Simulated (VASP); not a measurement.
# Cr3Co (Pm-3m) in VASP: a series of runs

Runs on Cr3Co. Level: PBE. Tasks: single point, relaxation of cell and atoms.

Everything below comes from runs of VASP 6.6.1. Logs are shortened: lines on timing, memory, paths and dates and some standing lists are left out, and cuts for length are marked.

## (1) The cell of the first run

It takes space group Pm-3m (No. 221, cubic). Conventional cell: a = 3.565 Å, b = 3.565 Å, c = 3.565 Å, α = 90.00°, β = 90.00°, γ = 90.00°. Within 3.3 Å of Cr (site symmetry 4/mmm) lie 8 Cr at 2.52 Å and 4 Co at 2.52 Å. Co (site symmetry m-3m) has 12 Cr at 2.52 Å within 3.3 Å.

## (2) Single point, PBE

File INCAR:

```
SYSTEM = Cr3Co
PREC = Accurate
ENCUT = 520
EDIFF = 1E-6
ISMEAR = 0
SIGMA = 0.1
LREAL = .FALSE.
LASPH = .TRUE.
NELM = 100
ALGO = Normal
ISIF = 2
LWAVE = .FALSE.
LCHARG = .FALSE.
GGA = PE
NBANDS = 30
```

File KPOINTS:

```
Automatic mesh
0
G
  6 6 6
  0 0 0
```

File POSCAR:

```
Cr3Co
1.0
    3.5649514268      0.0000000000      0.0000000000
    0.0000000000      3.5649514268      0.0000000000
    0.0000000000      0.0000000000      3.5649514268
Cr Co
3 1
Direct
    0.0000000000      0.5000000000      0.5000000000
    0.5000000000      0.0000000000      0.5000000000
    0.5000000000      0.5000000000      0.0000000000
    0.0000000000      0.0000000000      0.0000000000
```

Potentials or basis: VASP PAW PBE potentials, release 64 (Cr_pv, Co).

Run with:

```
> cat potpaw_PBE.64/Cr_pv/POTCAR potpaw_PBE.64/Co/POTCAR > POTCAR
> mpirun -np 1 vasp_std > vasp.out
```

OUTCAR:

```text
SYSTEM = Cr3Co
   PREC = Accurate
   ENCUT = 520
   EDIFF = 1E-6
   ISMEAR = 0
   LREAL = .FALSE.
   LASPH = .TRUE.
   NELM = 100
   ISIF = 2
   GGA = PE

 ion  position               nearest neighbor table
   1  0.000  0.500  0.500-   2 2.52   3 2.52   4 2.52   3 2.52   4 2.52   2 2.52   4 2.52   4 2.52
                             2 2.52   3 2.52   3 2.52   2 2.52
   2  0.500  0.000  0.500-   1 2.52   3 2.52   4 2.52   3 2.52   4 2.52   1 2.52   3 2.52   3 2.52
                             1 2.52   4 2.52   4 2.52   1 2.52
   3  0.500  0.500  0.000-   1 2.52   2 2.52   4 2.52   1 2.52   2 2.52   2 2.52   4 2.52   2 2.52
                             1 2.52   4 2.52   1 2.52   4 2.52
   4  0.000  0.000  0.000-   1 2.52   2 2.52   3 2.52   1 2.52   2 2.52   1 2.52   3 2.52   1 2.52
                             2 2.52   3 2.52   2 2.52   3 2.52

  LATTYP: Found a simple cubic cell.
 ALAT       =     3.5649514268

  Lattice vectors:

 A1 = (   3.5649514268,   0.0000000000,   0.0000000000)
 A2 = (   0.0000000000,   3.5649514268,   0.0000000000)
 A3 = (   0.0000000000,   0.0000000000,   3.5649514268)

Analysis of symmetry for initial positions (statically):
=====================================================================
 Subroutine PRICEL returns:
 Original cell was already a primitive cell.

 Routine SETGRP: Setting up the symmetry group for a
 simple cubic supercell.

 Subroutine GETGRP returns: Found 48 space group operations
[... 9 lines left out ...]

 Routine SETGRP: Setting up the symmetry group for a
 simple cubic supercell.

 Subroutine GETGRP returns: Found 48 space group operations
[... 11 lines left out ...]
                                     Primitive cell

  volume of cell :      45.3065

  direct lattice vectors                    reciprocal lattice vectors
     3.564951427  0.000000000  0.000000000     0.280508731  0.000000000  0.000000000
     0.000000000  3.564951427  0.000000000     0.000000000  0.280508731  0.000000000
     0.000000000  0.000000000  3.564951427     0.000000000  0.000000000  0.280508731

  length of vectors
     3.564951427  3.564951427  3.564951427     0.280508731  0.280508731  0.280508731

  position of ions in fractional coordinates (direct lattice)
     0.000000000  0.500000000  0.500000000
     0.500000000  0.000000000  0.500000000
     0.500000000  0.500000000  0.000000000
     0.000000000  0.000000000  0.000000000

  ion indices of the primitive-cell ions
   primitive index   ion index
                 1           1
                 2           2
                 3           3
                 4           4

----------------------------------------------------------------------------------------

 KPOINTS: Automatic mesh

Automatic generation of k-mesh.
 Grid dimensions read from file:
 generate k-points for:    6    6    6

 Generating k-lattice:

  Cartesian coordinates                     Fractional coordinates (reciprocal lattice)
     0.046751455  0.000000000  0.000000000     0.166666667  0.000000000  0.000000000
     0.000000000  0.046751455  0.000000000     0.000000000  0.166666667  0.000000000
     0.000000000  0.000000000  0.046751455     0.000000000  0.000000000  0.166666667

  Length of vectors
     0.046751455  0.046751455  0.046751455

  Shift w.r.t. Gamma in fractional coordinates (k-lattice)
     0.000000000  0.000000000  0.000000000

 Subroutine IBZKPT returns following result:
 ===========================================

 Found     20 irreducible k-points:

 Following reciprocal coordinates:
            Coordinates               Weight
  0.000000  0.000000  0.000000      1.000000
  0.166667  0.000000  0.000000      6.000000
  0.333333  0.000000  0.000000      6.000000
  0.500000  0.000000  0.000000      3.000000
  0.166667  0.166667  0.000000     12.000000
  0.333333  0.166667  0.000000     24.000000
[... 12 lines left out ...]
  0.500000  0.500000  0.333333      6.000000
  0.500000  0.500000  0.500000      1.000000
   k-points           NKPTS =     20   k-points in BZ     NKDIM =     20   number of bands    NBANDS=     30
   number of dos      NEDOS =    301   number of ions     NIONS =      4
   total plane-waves  NPLWV =  21952
   dimension x,y,z NGX =    28 NGY =   28 NGZ =   28
   dimension x,y,z NGXF=    56 NGYF=   56 NGZF=   56
   ions per type =               3   1
   NGX,Y,Z   is equivalent  to a cutoff of  13.06, 13.06, 13.06 a.u.
   NGXF,Y,Z  is equivalent  to a cutoff of  26.11, 26.11, 26.11 a.u.
 SYSTEM =  Cr3Co
   PREC   = accura    normal or accurate (medium, high low for compatibility)
   ISTART =      0    job   : 0-new  1-cont  2-samecut
   ICHARG =      2    charge: 1-file 2-atom 10-const
   ISPIN  =      1    spin polarized calculation?
   LNONCOLLINEAR =      F non collinear calculations
   LSORBIT =      F    spin-orbit coupling
   LASPH  =      T    aspherical Exc in radial PAW
   ENCUT  =  520.0 eV  38.22 Ry    6.18 a.u.   6.63  6.63  6.63*2*pi/ulx,y,z
   NELM   =    100;   NELMIN=  2; NELMDL= -5     # of ELM steps
   EDIFF  = 0.1E-05   stopping-criterion for ELM
   LREAL  =      F    real-space projection
   EDIFFG = 0.1E-04   stopping-criterion for IOM
   NSW    =      0    number of steps for IOM
   IBRION =     -1    ionic relax: 0-MD 1-quasi-New 2-CG
   NFREE  =      0    steps in history (QN), initial steepest desc. (CG)
   ISIF   =      2    stress and relaxation
   ISYM   =      2    0-nonsym 1-usesym 2-fastsym
   POTIM  = 0.5000    time-step for ionic-motion
   TEBEG  =    0.0;   TEEND  =   0.0 temperature during run
   PSTRESS=    0.0 pullay stress
   NELECT =      45.0000    total number of electrons
   NUPDOWN=      -1.0000    fix difference up-down
   EMIN   =  10.00;   EMAX   =-10.00  energy-range for DOS
   EFERMI =   0.00;   METHOD = LEGACY
   ISMEAR =     0;   SIGMA  =   0.10  broadening in eV -4-tet -1-fermi 0-gaus
   EFERMI_NEDOS =   21; number of points for ismear=-14 and -15
   IALGO  =     38    algorithm
   IMIX   =      4    mixing-type and parameters
     AMIX     =   0.40;   BMIX     =  1.00
     AMIX_MAG =   1.60;   BMIX_MAG =  1.00
  volume/ion in A,a.u.               =      11.33        76.44
  Fermi-wavevector in a.u.,A,eV,Ry     =   1.633398  3.086675 36.300200  2.667989
  Thomas-Fermi vector in A             =   2.725210
   LORBIT       =      0    0 simple, 1 ext, 2 COOP (PROOUT), +10 PAW based schemes
   GGA     = PE    functional components
   LHFCALC =     F    Hartree Fock is set to
   AEXX    =    0.0000 exact exchange contribution
   IVDW    =     0    specifies the selected vdW correction
   LEPSILON=     F    determine dielectric tensor
   LRPA    =     F    only Hartree local field effects (RPA)
 non-spin polarized calculation
 Gauss-broadening in eV      SIGMA  =   0.10
  energy-cutoff  :      520.00
  volume of cell :       45.31
 maximum number of plane-waves:      1233
 NGX is ok and might be reduce to    28
   NGX = 13   NGY = 13   NGZ = 13

 number of electron      44.9999994 magnetization

 Free energy of the ion-electron system (eV)
  ---------------------------------------------------
  ext. energy  EPLUGINS =         0.00000000
  ---------------------------------------------------
  free energy    TOTEN  =       -34.88173424 eV

  energy without entropy =      -34.85491767  energy(sigma->0) =      -34.86832595

 E-fermi :  10.6251     XC(G=0): -13.6331

 val. band max:       10.6135554304   @ k =   0.5000   0.1667   0.1667
 cond. band min:      10.6269741012   @ k =   0.5000   0.5000   0.1667
 fundamental gap:      0.0134186708
 Fermi energy:        10.6251163519

 k-point     1 :       0.0000    0.0000    0.0000
  band No.  band energies     occupation
      1     -32.5286      2.00000
      2     -32.5286      2.00000
      3     -32.5286      2.00000
      4     -32.1532      2.00000
      5     -32.1532      2.00000
      6     -32.1532      2.00000
[... 22 lines left out ...]
     29      13.5561      0.00000
     30      13.5562      0.00000

 k-point     2 :       0.1667    0.0000    0.0000
  band No.  band energies     occupation
      1     -32.5043      2.00000
      2     -32.5043      2.00000
      3     -32.4917      2.00000
      4     -32.1617      2.00000
      5     -32.1617      2.00000
      6     -32.1567      2.00000
[... 22 lines left out ...]
     29      12.9344      0.00000
     30      13.0656      0.00000

 k-point     3 :       0.3333    0.0000    0.0000
  band No.  band energies     occupation
      1     -32.4454      2.00000
      2     -32.4454      2.00000
      3     -32.3900      2.00000
      4     -32.1884      2.00000
      5     -32.1884      2.00000
      6     -32.1638      2.00000
[... 22 lines left out ...]
     29      12.3834      0.00000
     30      12.6383      0.00000

 k-point     4 :       0.5000    0.0000    0.0000
  band No.  band energies     occupation
      1     -32.4059      2.00000
      2     -32.4059      2.00000
      3     -32.2872      2.00000
      4     -32.2119      2.00000
      5     -32.2119      2.00000
      6     -32.1673      2.00000
[... 22 lines left out ...]
     29      12.3691      0.00000
     30      12.5691      0.00000

 k-point     5 :       0.1667    0.1667    0.0000
  band No.  band energies     occupation
      1     -32.5193      2.00000
      2     -32.4794      2.00000
      3     -32.4261      2.00000
      4     -32.2061      2.00000
      5     -32.1681      2.00000
      6     -32.1240      2.00000
[... 22 lines left out ...]
     29      12.7319      0.00000
     30      13.2762      0.00000
[... 394 lines left out ...]
     29      12.4649      0.00000
     30      13.2548      0.00000

 k-point    18 :       0.5000    0.3333    0.3333
  band No.  band energies     occupation
      1     -32.6309      2.00000
      2     -32.4729      2.00000
      3     -32.4566      2.00000
      4     -32.4224      2.00000
      5     -32.0404      2.00000
      6     -31.9835      2.00000
[... 22 lines left out ...]
     29      12.7344      0.00000
     30      12.8487      0.00000

 k-point    19 :       0.5000    0.5000    0.3333
  band No.  band energies     occupation
      1     -32.6680      2.00000
      2     -32.5029      2.00000
      3     -32.4635      2.00000
      4     -32.4635      2.00000
      5     -31.9759      2.00000
      6     -31.9759      2.00000
[... 22 lines left out ...]
     29      12.9728      0.00000
     30      13.1224      0.00000

 k-point    20 :       0.5000    0.5000    0.5000
  band No.  band energies     occupation
      1     -32.7173      2.00000
      2     -32.5016      2.00000
      3     -32.5016      2.00000
      4     -32.5016      2.00000
      5     -31.9387      2.00000
      6     -31.9387      2.00000
[... 22 lines left out ...]
     29      12.4812      0.00000
     30      12.4812      0.00000

------------------------ aborting loop because EDIFF is reached ----------------------------------------

  FORCE on cell =-STRESS in cart. coord.  units (eV):
  Direction    XX          YY          ZZ          XY          YZ          ZX
  --------------------------------------------------------------------------------------
  -------------------------------------------------------------------------------------
  Total       -0.1086560     -0.1086560     -0.1086560     -0.0000000     -0.0000000      0.0000000
  in kB       -3.8424072     -3.8424072     -3.8424072     -0.0000000     -0.0000000      0.0000000
  external PRESSURE =      -3.8424072 kB  Pullay stress =       0.0000000 kB

 VOLUME and BASIS-vectors are now :
 -----------------------------------------------------------------------------
  energy-cutoff  :      520.00
  volume of cell :       45.31
      direct lattice vectors                 reciprocal lattice vectors
     3.564951427  0.000000000  0.000000000     0.280508731  0.000000000  0.000000000
     0.000000000  3.564951427  0.000000000     0.000000000  0.280508731  0.000000000
     0.000000000  0.000000000  3.564951427     0.000000000  0.000000000  0.280508731

 POSITION                                       TOTAL-FORCE (eV/Angst)
 -----------------------------------------------------------------------------------
      0.00000      1.78248      1.78248         0.000000      0.000000      0.000000
      1.78248      0.00000      1.78248         0.000000      0.000000      0.000000
      1.78248      1.78248      0.00000         0.000000      0.000000      0.000000
      0.00000      0.00000      0.00000         0.000000      0.000000      0.000000
 -----------------------------------------------------------------------------------
    total drift:                                0.000000      0.000000      0.000000

  FREE ENERGIE OF THE ION-ELECTRON SYSTEM (eV)
  ---------------------------------------------------
  free  energy   TOTEN  =       -34.8817342380 eV

  energy  without entropy=      -34.8549176716  energy(sigma->0) =      -34.86832595
```

Run time: 23 s. Hardware: 1 thread of AMD EPYC 9R45 (Zen 5), shared host; peak memory 0.13 GiB.

What came out:

- Free energy: -34.8817 eV
- Pressure: -0.4 GPa

Caveat: the run has no spin polarisation. Spin polarisation is off, so any magnetic state and its effect on volume and gap are missing.

## (3) Relaxation of cell and atoms, PBE

This run uses another cell than the first one, of 11.04 Å³/atom, 0.975 times its volume.

File INCAR:

```
SYSTEM = Cr3Co
PREC = Accurate ; ENCUT = 600
EDIFF = 1E-6 ; ISMEAR = 0
SIGMA = 0.1 ; LREAL = .FALSE.
LASPH = .TRUE. ; NELM = 60
ALGO = Normal ; ISIF = 3
LWAVE = .FALSE. ; LCHARG = .FALSE.
GGA = PE ; IBRION = 2
NSW = 90 ; EDIFFG = -0.04
```

File KPOINTS:

```
regular mesh
0
G
  6 6 6
  0 0 0
```

File POSCAR:

```
Cr3Co
1.0
    3.5350612656      0.0000000000      0.0000000000
    0.0000000000      3.5350612656      0.0000000000
    0.0000000000      0.0000000000      3.5350612656
Cr Co
3 1
Direct
    0.0000000000      0.5000000000      0.5000000000
    0.5000000000      0.0000000000      0.5000000000
    0.5000000000      0.5000000000      0.0000000000
    0.0000000000      0.0000000000      0.0000000000
```

Potentials or basis: VASP PAW PBE potentials, release 64 (Cr_pv, Co).

Run with:

```
> cat potpaw_PBE.64/Cr_pv/POTCAR potpaw_PBE.64/Co/POTCAR > POTCAR
> mpirun -np 1 vasp_std > vasp.out
```

Run time: 69 s. Hardware: 1 thread of AMD EPYC 9R45 (Zen 5), shared host; peak memory 0.14 GiB.

Results (log left out):

```yaml
Free_energy: -34.8803 eV
Relaxed_volume: 11.31 Å³/atom
Relaxed_cell: a = 3.563 Å, b = 3.563 Å, c = 3.563 Å, α = 90.00°, β = 90.00°, γ = 90.00°
Space_group_after_relaxing_to_0.05_Å: Pm-3m (No. 221)
Energy_gained_by_relaxing: 4.9 meV/atom
Ionic_steps: 3
Pressure_after_relaxing: 0.0 GPa
```

The path:
```
step  energy change (eV)  largest force (eV/Å)  pressure (GPa)  volume (Å³)
   1              0.0000                0.0000            6.25        44.18
   2              0.0304                0.0000           -8.77        46.99
   3             -0.0197                0.0000           -0.04        45.23
```

Final structure:
```
CELL_PARAMETERS angstrom
3.56301 0.00000 0.00000
0.00000 3.56301 0.00000
0.00000 0.00000 3.56301
ATOMIC_POSITIONS crystal
Cr 0.00000 0.50000 0.50000
Cr 0.50000 0.00000 0.50000
Cr 0.50000 0.50000 0.00000
Co 0.00000 0.00000 0.00000
```

Levels at points of the mesh, in eV from the Fermi level:
| k point | band 18 | band 19 | band 20 | band 21 | band 22 | band 23 | band 24 | band 25 | band 26 | band 27 |
| --- | --- | --- | --- | --- | --- | --- | --- | --- | --- | --- |
| (0.00, 0.00, 0.00) | -0.96 | -0.96 | 0.42 | 0.42 | 1.81 | 1.81 | 1.81 | 2.05 | 2.05 | 2.53 |
| (0.50, 0.00, 0.00) | -1.78 | -1.78 | -1.05 | 0.10 | 0.14 | 0.14 | 0.66 | 0.81 | 0.87 | 0.87 |
| (0.50, 0.50, 0.00) | -1.69 | -1.65 | -1.42 | -1.42 | -1.08 | 0.42 | 0.42 | 0.45 | 0.47 | 0.47 |
| (0.50, 0.50, 0.50) | -1.10 | -0.66 | -0.66 | -0.66 | 0.55 | 0.55 | 0.55 | 1.00 | 1.71 | 1.71 |

Caveat: the run has no spin polarisation. Spin polarisation is off, so any magnetic state and its effect on volume and gap are missing.

## (4) Single point, PBE, collinear spin, ferromagnetic start

This run uses another cell than the first one, of 11.04 Å³/atom, 0.975 times its volume.

File INCAR:

```
  ALGO = Fast
  EDIFF = 1E-7
  ENCUT = 520
  GGA = PE
  ISIF = 2
  ISMEAR = 0
  ISPIN = 2
  LASPH = True
  LCHARG = True
  LELF = True
  LMAXMIX = 4
  LORBIT = 11
  LREAL = False
  LVHAR = True
  LWAVE = False
  MAGMOM = 3 3 3 3
  NBANDS = 34
  NELM = 150
  PREC = Accurate
  SIGMA = 0.1
```

File KPOINTS:

```
k-points
0
Gamma
  6 6 6
```

POSCAR is that of step 3.

Run with:

```
> cat potpaw_PBE.64/Cr_pv/POTCAR potpaw_PBE.64/Co/POTCAR > POTCAR
> mpirun -np 1 vasp_std > vasp.out
```

It took 98 s on 1 thread of AMD EPYC 9R45 (Zen 5), shared host; peak memory 0.16 GiB.

It converged, with:

- Free energy: -34.8615 eV
- Pressure: 6.2 GPa
- Net moment: 0.00 μB per cell
- Valence electrons inside the program's atomic spheres: Cr 11.07; Co 8.52

Levels at points of the mesh, in eV from the Fermi level:
Spin up:
```
           k point  band 19  band 20  band 21  band 22  band 23  band 24  band 25  band 26
(0.00, 0.00, 0.00)    -1.00     0.44     0.44     1.88     1.88     1.88     2.12     2.12
(0.50, 0.00, 0.00)    -1.84    -1.08     0.10     0.14     0.14     0.67     0.84     0.89
(0.50, 0.50, 0.00)    -1.70    -1.48    -1.48    -1.12     0.43     0.43     0.46     0.48
(0.50, 0.50, 0.50)    -0.69    -0.69    -0.69     0.57     0.57     0.57     1.06     1.77
```
Spin down:
```
           k point  band 19  band 20  band 21  band 22  band 23  band 24  band 25  band 26
(0.00, 0.00, 0.00)    -1.00     0.44     0.44     1.88     1.88     1.88     2.12     2.12
(0.50, 0.00, 0.00)    -1.84    -1.08     0.10     0.14     0.14     0.67     0.84     0.89
(0.50, 0.50, 0.00)    -1.70    -1.48    -1.48    -1.12     0.43     0.43     0.46     0.48
(0.50, 0.50, 0.50)    -0.69    -0.69    -0.69     0.57     0.57     0.57     1.06     1.76
```

Caveat: the starting moments collapsed, and a magnetic state may lie lower.

## (5) Single point, PBE

File INCAR:

```
SYSTEM = Cr3Co
ALGO = Fast
EDIFF = 1E-6
ENCUT = 520
GGA = PE
ISIF = 2
ISMEAR = 0
LASPH = .TRUE.
LCHARG = .FALSE.
LREAL = .FALSE.
LWAVE = .FALSE.
NBANDS = 30
NELM = 80
PREC = Accurate
SIGMA = 0.1
```

File KPOINTS:

```
k-points
0
G
  14 14 14
  0 0 0
```

File POSCAR:

```
Cr3Co
1.0
    3.5654191910      0.0000000000      0.0000000000
    0.0000000000      3.5654191910      0.0000000000
    0.0000000000      0.0000000000      3.5654191910
Cr Co
3 1
Direct
    0.0000000000      0.5000000000      0.5000000000
    0.5000000000      0.0000000000      0.5000000000
    0.5000000000      0.5000000000      0.0000000000
    0.0000000000      0.0000000000      0.0000000000
```

Run with:

```
> cat potpaw_PBE.64/Cr_pv/POTCAR potpaw_PBE.64/Co/POTCAR > POTCAR
> mpirun -np 1 vasp_std > vasp.out
```

Run time: 3 min. Hardware: 1 thread of AMD EPYC 9R45 (Zen 5), shared host; peak memory 0.22 GiB.

Results (log left out):

```yaml
Free_energy: -34.8713 eV
Pressure: -0.1 GPa
```

Levels at points of the mesh, in eV from the Fermi level:
```
           k point  band 20  band 21  band 22  band 23  band 24  band 25
(0.00, 0.00, 0.00)     0.46     0.46     1.84     1.84     1.84     2.06
(0.50, 0.00, 0.00)    -0.99     0.12     0.16     0.16     0.67     0.85
(0.50, 0.50, 0.00)    -1.40    -1.40    -1.02     0.45     0.45     0.47
(0.50, 0.50, 0.50)    -0.63    -0.63     0.57     0.57     0.57     1.00
```

Caveat: the run has no spin polarisation.

## (6) Overview

```csv
task,cell,k mesh,cutoff (eV),gap on the mesh (eV),pressure (GPa)
single point,"a = 3.565 Å, 4 atoms",6 × 6 × 6,520,none,-0.4
relaxation of cell and atoms,"relaxed from a = 3.535 Å, 4 atoms",6 × 6 × 6,600,none,0.0
single point,"a = 3.565 Å, 4 atoms",14 × 14 × 14,520,none,-0.1
```

Alike in all rows: level PBE; potentials or basis VASP PAW PBE potentials, release 64 (Cr_pv, Co); no spin polarisation; smearing gaussian 0.1 eV.

Caveats: the run has no spin polarisation.

Total energies depend on the potentials used, so only differences within one code and one set of settings carry meaning.
